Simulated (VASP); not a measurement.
# P2CO3 (Cmmm) in VASP: a series of runs, part 2 of 2

VASP 6.6.1. Earlier steps stand in the parts before.

### Step 3. Single point, PBE+D3(BJ), collinear spin, ferromagnetic start

The input, INCAR:

```
  ALGO = Normal
  EDIFF = 1E-6
  ENCUT = 600
  GGA = PE
  GGA_COMPAT = F
  ISIF = 2
  ISMEAR = 0
  ISPIN = 2
  IVDW = 12
  LASPH = T
  LCHARG = T
  LELF = T
  LORBIT = 11
  LREAL = F
  LVHAR = T
  LWAVE = F
  MAGMOM = 0 0 1 1 1 1
  NBANDS = 29
  NELM = 200
  PREC = Accurate
  SIGMA = 0.1
```

The input, KPOINTS:

```
k-points
0
Gamma
  4 4 4
```

The input, POSCAR:

```
P2CO3
1.0
    2.1964696000     -4.3335659300      0.0000000000
    2.1964696000      4.3335659300      0.0000000000
    0.0000000000      0.0000000000      4.8395840500
P C O
2 1 3
Direct
    0.5000000000      0.5000000000      0.2493685700
    0.5000000000      0.5000000000      0.7506314300
    0.5000000000      0.5000000000      0.0000000000
    0.7529584300      0.2470415700      0.5000000000
    0.2470415700      0.7529584300      0.5000000000
    0.5000000000      0.5000000000      0.5000000000
```

Potentials or basis: VASP PAW PBE potentials, release 64 (P, C, O).

Started as:

```sh
$ cat potpaw_PBE.64/P/POTCAR potpaw_PBE.64/C/POTCAR potpaw_PBE.64/O/POTCAR > POTCAR
$ mpirun -np 1 vasp_std > vasp.out
```

OUTCAR:

```text
EDIFF = 1E-6
   ENCUT = 600
   GGA = PE
   ISIF = 2
   ISMEAR = 0
   ISPIN = 2
   IVDW = 12
   LASPH = T
   LORBIT = 11
   LREAL = F
   NELM = 200
   PREC = Accurate
 IVDW          = 12

 ion  position               nearest neighbor table
   1  0.500  0.500  0.249-   3 1.21   6 1.21   2 2.41   2 2.43
   2  0.500  0.500  0.751-   3 1.21   6 1.21   1 2.41   1 2.43
   3  0.500  0.500  0.000-   1 1.21   2 1.21
   4  0.753  0.247  0.500-
   5  0.247  0.753  0.500-
   6  0.500  0.500  0.500-   1 1.21   2 1.21

 -----------------------------------------------------------------------------
|                                                                             |
|           W    W    AA    RRRRR   N    N  II  N    N   GGGG   !!!           |
|           W    W   A  A   R    R  NN   N  II  NN   N  G    G  !!!           |
|           W    W  A    A  R    R  N N  N  II  N N  N  G       !!!           |
|           W WW W  AAAAAA  RRRRR   N  N N  II  N  N N  G  GGG   !            |
|           WW  WW  A    A  R   R   N   NN  II  N   NN  G    G                |
|           W    W  A    A  R    R  N    N  II  N    N   GGGG   !!!           |
|                                                                             |
|     The distance between some ions is very small. Please check the          |
|     nearest-neighbor list in the OUTCAR file.                               |
|     I HOPE YOU KNOW WHAT YOU ARE DOING!                                     |
|                                                                             |
 -----------------------------------------------------------------------------

  LATTYP: Found a base centered orthorhombic cell.
 ALAT       =     4.3929392000
 B/A-ratio  =     1.9729687723
 C/A-ratio  =     1.1016733512

  Lattice vectors:

 A1 = (   2.1964696000,  -4.3335659300,   0.0000000000)
 A2 = (   2.1964696000,   4.3335659300,   0.0000000000)
 A3 = (   0.0000000000,   0.0000000000,   4.8395840500)

Analysis of symmetry for initial positions (statically):
=====================================================================
 Subroutine PRICEL returns:
 Original cell was already a primitive cell.

 Routine SETGRP: Setting up the symmetry group for a
 base centered orthorhombic supercell.

 Subroutine GETGRP returns: Found  8 space group operations
 (whereof  8 operations were pure point group operations)
 out of a pool of  8 trial point group operations.

The static configuration has the point symmetry D_2h.

Analysis of symmetry for dynamics (positions and initial velocities):
=====================================================================
 Subroutine PRICEL returns:
 Original cell was already a primitive cell.

 Routine SETGRP: Setting up the symmetry group for a
 base centered orthorhombic supercell.

 Subroutine GETGRP returns: Found  8 space group operations
 (whereof  8 operations were pure point group operations)
 out of a pool of  8 trial point group operations.

The dynamic configuration has the point symmetry D_2h.

Analysis of structural, dynamic, and magnetic symmetry:
=====================================================================
 Subroutine PRICEL returns:
 Original cell was already a primitive cell.

 Routine SETGRP: Setting up the symmetry group for a
 base centered orthorhombic supercell.

 Subroutine GETGRP returns: Found  8 space group operations
 (whereof  8 operations were pure point group operations)
[... 118 lines left out ...]
   NUPDOWN=      -1.0000    fix difference up-down
   EMIN   =  10.00;   EMAX   =-10.00  energy-range for DOS
   EFERMI =   0.00;   METHOD = LEGACY
   ISMEAR =     0;   SIGMA  =   0.10  broadening in eV -4-tet -1-fermi 0-gaus
   EFERMI_NEDOS =   21; number of points for ismear=-14 and -15
   IALGO  =     38    algorithm
   IMIX   =      4    mixing-type and parameters
     AMIX     =   0.40;   BMIX     =  1.00
     AMIX_MAG =   1.60;   BMIX_MAG =  1.00
  volume/ion in A,a.u.               =      15.36       103.62
  Fermi-wavevector in a.u.,A,eV,Ry     =   1.150770  2.174640 18.017815  1.324272
  Thomas-Fermi vector in A             =   2.287432
   LORBIT       =     11    0 simple, 1 ext, 2 COOP (PROOUT), +10 PAW based schemes
   GGA     = PE    functional components
   LHFCALC =     F    Hartree Fock is set to
   AEXX    =    0.0000 exact exchange contribution
   IVDW    =    12    specifies the selected vdW correction
   LEPSILON=     F    determine dielectric tensor
   LRPA    =     F    only Hartree local field effects (RPA)
 spin polarized calculation
 Gauss-broadening in eV      SIGMA  =   0.10
  energy-cutoff  :      600.00
  volume of cell :       92.13
 maximum number of plane-waves:      3108
 NGX is ok and might be reduce to    40

 number of electron      31.9999995 magnetization      -0.0001434

 number of electron      31.9999995 magnetization       0.0000288

 Free energy of the ion-electron system (eV)
  ---------------------------------------------------
  ext. energy  EPLUGINS =         0.00000000
  ---------------------------------------------------
  free energy    TOTEN  =        -2.04218133 eV

  energy without entropy =       -2.03846817  energy(sigma->0) =       -2.04032475

 E-fermi :   2.6802     XC(G=0):  -8.3611

 val. band max:        2.6217446511   @ k =   0.0000   0.0000   0.0000
 cond. band min:       2.9849818777   @ k =   0.0000   0.0000   0.2500
 fundamental gap:      0.3632372266
 Fermi energy:         2.6802486691

 spin component 1

 k-point     1 :       0.0000    0.0000    0.0000
  band No.  band energies     occupation
      1     -27.4793      1.00000
      2     -17.3973      1.00000
      3     -14.9144      1.00000
      4     -14.5016      1.00000
      5     -13.2318      1.00000
      6     -10.3908      1.00000
[... 640 lines left out ...]
     27      11.7147      0.00000
     28      13.8550      0.00000
 Fermi energy:         2.6802486691

 spin component 2

 k-point     1 :       0.0000    0.0000    0.0000
  band No.  band energies     occupation
      1     -27.4793      1.00000
      2     -17.3973      1.00000
      3     -14.9144      1.00000
      4     -14.5016      1.00000
      5     -13.2318      1.00000
      6     -10.3908      1.00000
[... 640 lines left out ...]
     27      11.7147      0.00000
     28      13.8550      0.00000
 [bands above 28 left out]

------------------------ aborting loop because EDIFF is reached ----------------------------------------

 Edisp (eV)   -0.85158

 E8    (eV) :    -0.2632

  FORCE on cell =-STRESS in cart. coord.  units (eV):
  Direction    XX          YY          ZZ          XY          YZ          ZX
  --------------------------------------------------------------------------------------
  -------------------------------------------------------------------------------------
  Total      -4.54143    -7.13379   207.28710    -0.00000     0.00000     0.00000
  in kB     -78.97587  -124.05721  3604.74222    -0.00000     0.00000     0.00000
  external pressure =     1133.90 kB  Pullay stress =        0.00 kB

 VOLUME and BASIS-vectors are now :
 -----------------------------------------------------------------------------
  energy-cutoff  :      600.00
  volume of cell :       92.13
      direct lattice vectors                 reciprocal lattice vectors
     2.196469600 -4.333565930  0.000000000     0.227638024 -0.115378422  0.000000000
     2.196469600  4.333565930  0.000000000     0.227638024  0.115378422  0.000000000
     0.000000000  0.000000000  4.839584050     0.000000000  0.000000000  0.206629328

 POSITION                                       TOTAL-FORCE (eV/Angst)
 -----------------------------------------------------------------------------------
      2.19647      0.00000      1.20684        -0.000000     -0.000000     13.290952
      2.19647      0.00000      3.63274         0.000000     -0.000000    -13.290952
      2.19647      0.00000      0.00000        -0.000000     -0.000000      0.000000
      2.19647     -2.19242      2.41979        -0.000000      0.304177      0.000000
      2.19647      2.19242      2.41979        -0.000000     -0.304177      0.000000
      2.19647      0.00000      2.41979        -0.000000     -0.000000      0.000000
 -----------------------------------------------------------------------------------
    total drift:                               -0.000000      0.000000     -0.000000

  FREE ENERGIE OF THE ION-ELECTRON SYSTEM (eV)
  ---------------------------------------------------
  free  energy   TOTEN  =        -2.8937648726 eV

  energy  without entropy=       -2.8900517101  energy(sigma->0) =       -2.89190829

 total charge

# of ion       s       p       d       tot
------------------------------------------
    1        1.128   2.281   0.000   3.409
    2        1.128   2.281   0.000   3.409
    3        1.117   2.586   0.000   3.704
    4        1.606   3.115   0.000   4.721
    5        1.606   3.115   0.000   4.721
    6        1.735   4.371   0.000   6.106
--------------------------------------------------
tot          8.319  17.751   0.000  26.070

 magnetization (x)

# of ion       s       p       d       tot
------------------------------------------
    1        0.000   0.000   0.000   0.000
    2        0.000   0.000   0.000   0.000
    3        0.000  -0.000   0.000   0.000
    4       -0.000  -0.000   0.000  -0.000
    5       -0.000  -0.000   0.000  -0.000
    6       -0.000  -0.000   0.000  -0.000
--------------------------------------------------
tot          0.000  -0.000   0.000  -0.000
```

It took 2.4 min on 1 thread of Intel Xeon 8481C, shared host; peak memory 0.33 GiB.

What came out:

| Item | Value |
| --- | --- |
| Free energy | -2.8938 eV |
| Pressure | 113.4 GPa |
| Largest force | 13.291 eV/Å |
| Band gap on the k mesh | zero (filled and empty bands overlap) |
| Net moment | 0.00 μB per cell |
| Valence electrons inside the program's atomic spheres | P 3.41; C 3.70; O 4.72, 6.11 (each value once) |
| Dispersion energy per atom | -0.142 eV |

Forces on the atoms (eV/Å):
```
P     0.000   0.000  13.291
P     0.000   0.000 -13.291
C     0.000   0.000   0.000
O     0.000   0.304   0.000
O     0.000  -0.304   0.000
O     0.000   0.000   0.000
```

Stress tensor (GPa, compression positive):
```
 -7.90   0.00   0.00
  0.00 -12.41   0.00
  0.00   0.00 360.47
```

Levels at points of the mesh, in eV from the Fermi level:
Spin up:
```
           k point  band 12  band 13  band 14  band 15  band 16  band 17  band 18  band 19  band 20  band 21
(0.00, 0.00, 0.00)    -2.86    -2.24    -1.80    -1.37    -1.12    -0.06     0.37     1.64     2.99     5.83
(0.50, 0.00, 0.00)    -2.34    -2.02    -1.58    -1.54    -1.41    -1.36     0.60     1.73     3.15     4.88
(0.50, 0.50, 0.00)    -3.81    -3.46    -1.19    -1.04    -0.57     0.69     1.53     1.63     2.27     5.52
(0.00, 0.00, 0.50)    -3.14    -1.97    -1.34    -1.04     0.76     1.64     1.71     2.22     2.30     3.60
(0.50, 0.00, 0.50)    -2.21    -1.91    -1.60    -1.51    -1.41     1.14     2.13     2.28     2.72     3.04
(0.50, 0.50, 0.50)    -3.32    -2.56    -1.13    -0.61     1.50     1.62     1.63     1.81     2.16     3.51
```
Spin down:
| k point | band 12 | band 13 | band 14 | band 15 | band 16 | band 17 | band 18 | band 19 | band 20 | band 21 |
| --- | --- | --- | --- | --- | --- | --- | --- | --- | --- | --- |
| (0.00, 0.00, 0.00) | -2.86 | -2.24 | -1.80 | -1.37 | -1.12 | -0.06 | 0.37 | 1.64 | 2.99 | 5.83 |
| (0.50, 0.00, 0.00) | -2.34 | -2.02 | -1.58 | -1.54 | -1.41 | -1.36 | 0.60 | 1.73 | 3.15 | 4.88 |
| (0.50, 0.50, 0.00) | -3.81 | -3.46 | -1.19 | -1.04 | -0.57 | 0.69 | 1.53 | 1.63 | 2.27 | 5.52 |
| (0.00, 0.00, 0.50) | -3.14 | -1.97 | -1.34 | -1.04 | 0.76 | 1.64 | 1.71 | 2.22 | 2.30 | 3.60 |
| (0.50, 0.00, 0.50) | -2.21 | -1.91 | -1.60 | -1.51 | -1.41 | 1.14 | 2.13 | 2.28 | 2.72 | 3.04 |
| (0.50, 0.50, 0.50) | -3.32 | -2.56 | -1.13 | -0.61 | 1.50 | 1.62 | 1.63 | 1.81 | 2.16 | 3.51 |

Caveat: the k points lie up to 0.40 Å⁻¹ apart, too coarse for converged energies and pressures of a metal; atoms lie so close that the PAW spheres overlap strongly, which falsifies energies and pressures; forces of over 1 eV/Å act on the atoms, so gaps and moduli don't describe the material at rest.

The gap in the log of VASP goes by the Fermi energy; the results here count the filled bands.